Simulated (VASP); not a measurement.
Set up this calculation in VASP 6.6.1, as the native input.

```
Task                   : single point
Functional             : PBE
Potentials or basis    : VASP PAW PBE potentials, release 64 (Ba_sv, Te)
Cutoff                 : 520 eV
k mesh                 : 6 × 6 × 4
Occupations            : gaussian, width 0.01 eV
Spin                   : no spin polarisation
Dipole correction      : no
Further INCAR settings : ALGO = Normal; EDIFF = 1e-06; NBANDS = 24
```

The structure of BaTe lies in POSCAR:

```
BaTe
1.0
    6.0313170419      0.0000000000      0.0000000000
   -3.0156585210      5.2232737766      0.0000000000
    0.0000000000      0.0000000000      7.0730337949
Ba Te
2 2
Direct
    0.3333333333      0.6666666667     -0.0624967047
    0.6666666667      0.3333333333      0.4375032953
    0.3333333333      0.6666666667      0.4374967047
    0.6666666667      0.3333333333      0.9374967047
```

One way to write it, as run:

INCAR

```
ALGO = Normal ; EDIFF = 1E-6
ENCUT = 520 ; GGA = PE
ISIF = 2 ; ISMEAR = 0
LASPH = True ; LCHARG = True
LELF = True ; LREAL = False
LVHAR = True ; LWAVE = False
NBANDS = 24 ; NELM = 80
PREC = Accurate ; SIGMA = 0.01
```

KPOINTS

```
k-points
0
Gamma
  6 6 4
```

Potentials or basis: VASP PAW PBE potentials, release 64 (Ba_sv, Te).

Command:

```bash
$ cat potpaw_PBE.64/Ba_sv/POTCAR potpaw_PBE.64/Te/POTCAR > POTCAR
$ mpirun -np 1 vasp_std > vasp.out
```

It gave:

| Item | Value |
| --- | --- |
| Pressure | -0.4 GPa |
| Band gap on the k mesh | 1.94 eV (least direct gap 2.21 eV) |

Caveat: the structure was generated, so it needn't be the stable form of BaTe; spin-orbit coupling is left out, which moves the levels of the heavy elements.

Run time: 120 s on 1 thread of Intel(R) Xeon(R) Platinum 8488C (Sapphire Rapids), with other jobs on the host, peak memory 0.4 GiB.
